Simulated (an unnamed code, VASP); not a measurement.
# Cu: VASP beside the unnamed code

```
Cu
1.0
     0.00000    1.72151    1.90829
     1.72151    0.00000    1.90829
     1.72151    1.72151    0.00000
Cu
1
Cartesian
  0.0000 0.0000 0.0000
```

Alike in both runs: task single point; functional PBEsol; k mesh 24 × 24 × 24; occupations gaussian, width 0.15 eV; no spin polarisation.

|  | VASP | unnamed code |
| --- | --- | --- |
| version | VASP 6.6.1 | unnamed code |
| potentials or method | VASP PAW PBE potentials, release 64 (Cu) | scalar-relativistic, plane waves, PAW |
| plane-wave cutoff (eV) | 520 | 520 |
| valence electrons in the cell | 11 | 19 |

```tsv
	VASP	unnamed code	unnamed code less VASP
gap on the k mesh at the Fermi level (eV)	none	none	-
pressure (GPa)	1.3	0.6	-0.79
traceless stress, the component that is largest in VASP (GPa)	-6.17	-6.16	+0.013
```

VASP's potentials were made for PBE, not for PBEsol, and the unnamed code warns of the same on its side. A gap of «none» marks a metal or a gap that the smearing closes. VASP's potentials hold 11 valence electrons a cell and the unnamed code's 19, so a difference there can come from the potentials and not from the codes.

How long it took:

- unnamed code: 23 s of wall time on 1 thread of an Arm Neoverse N1, started by `dft run input.yaml --threads 1 --pin off --max-ram 2048MiB --backend cpu --events-out ev --progress --plain --runs-dir out`.

Each run was timed once on a host shared with other jobs, which can slow it. A time includes anything else that the run computed. The unnamed code was a development build. These times show the scale of the cost.
